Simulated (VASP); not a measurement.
Pr2B, 6 atoms in the cell. Symmetry: F-43m, No. 216, cubic system. The conventional cell has a = 8.232 Å, b = 8.232 Å, c = 8.232 Å, α = 90.00°, β = 90.00°, γ = 90.00°. Within 2.7 Å of Pr (site symmetry 3m) lie 1 B at 1.93 Å and 3 Pr at 2.67 Å. Within 2.6 Å of B (site symmetry -43m) lie 4 Pr at 1.93 Å. B (site symmetry -43m) has 12 Pr at 3.39 Å and 6 B at 4.12 Å within 4.5 Å. The cell was generated, and may not be a known phase.

| Property | Result |
| --- | --- |
| Program | VASP 6.6.1 |
| Task | relaxation of cell and atoms |
| Functional | PBE |
| Potentials or basis | VASP PAW PBE potentials, release 64 (Pr_3, B), 4f in core |
| Cutoff | 500 eV |
| k mesh | 4 × 4 × 4 |
| Occupations | gaussian, width 0.2 eV |
| Spin | no spin polarisation |
| Dipole correction | no |
| Further INCAR settings | ALGO = Normal; EDIFF = 1e-07; IBRION = 2; EDIFFG = -0.08; NSW = 36; ISIF = 3 |

Potentials or basis: VASP PAW PBE potentials, release 64 (Pr_3, B), 4f in core.

The run is started by

```sh
$ cat potpaw_PBE.64/Pr_3/POTCAR potpaw_PBE.64/B/POTCAR > POTCAR
$ mpirun -np 1 vasp_std > vasp.out
```

Hardware: 1 thread of Intel(R) Xeon(R) Platinum 8488C (Sapphire Rapids), with other jobs on the host.

How long does it take, and how much memory?

Wall time 7.3 min on 1 thread of Intel(R) Xeon(R) Platinum 8488C (Sapphire Rapids), with other jobs on the host, peak memory 0.27 GiB. Counts: scf iterations 136, k points 8, ion steps 9.
